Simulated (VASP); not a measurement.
# SiC: single point with PBE

The system is SiC.

```xyz
8
Lattice="3.0941 0.0000 0.0000 -1.5471 2.6796 0.0000 0.0000 0.0000 10.1293" Properties=species:S:1:pos:R:3 pbc="T T T"
Si    1.5471    0.8932    9.4997
Si    0.0000    1.7864    4.4351
Si    0.0000    0.0000    6.9680
Si    0.0000    0.0000    1.9033
C     1.5471    0.8932    7.5951
C     0.0000    1.7864    2.5304
C     0.0000    0.0000    5.0692
C     0.0000    0.0000    0.0045
```

```yaml
Program: VASP 6.6.1
Task: single point
Functional: PBE
Potentials_or_basis: VASP PAW PBE potentials, release 64 (Si, C)
Cutoff: 600 eV
k_mesh: 12 × 12 × 4
Occupations: gaussian, width 0.01 eV
Spin: no spin polarisation
```

The pressure is -0.2 GPa and the band gap on the k mesh is 2.22 eV (least direct gap 3.34 eV).

Levels at points of the mesh, in eV from the valence-band top:
```csv
k point,band 12,band 13,band 14,band 15,band 16,band 17,band 18,band 19,band 20,band 21
"(0.00, 0.00, 0.00)",-0.58,-0.58,-0.05,0.00,0.00,4.96,5.54,6.12,6.18,6.88
"(0.50, 0.00, 0.00)",-2.37,-2.34,-2.20,-1.56,-1.12,2.22,2.34,4.18,4.66,5.23
"(0.00, 0.00, 0.50)",-1.04,-0.21,-0.21,-0.21,-0.21,5.17,5.17,6.61,6.61,6.98
"(0.50, 0.00, 0.50)",-2.99,-2.48,-2.48,-1.54,-1.54,2.63,2.63,4.17,4.17,6.01
```

Run time: 2.1 min on 1 thread of Intel(R) Xeon(R) Processor (Emerald Rapids) (shared host), peak memory 0.3 GiB.

A k mesh can miss the band edges.
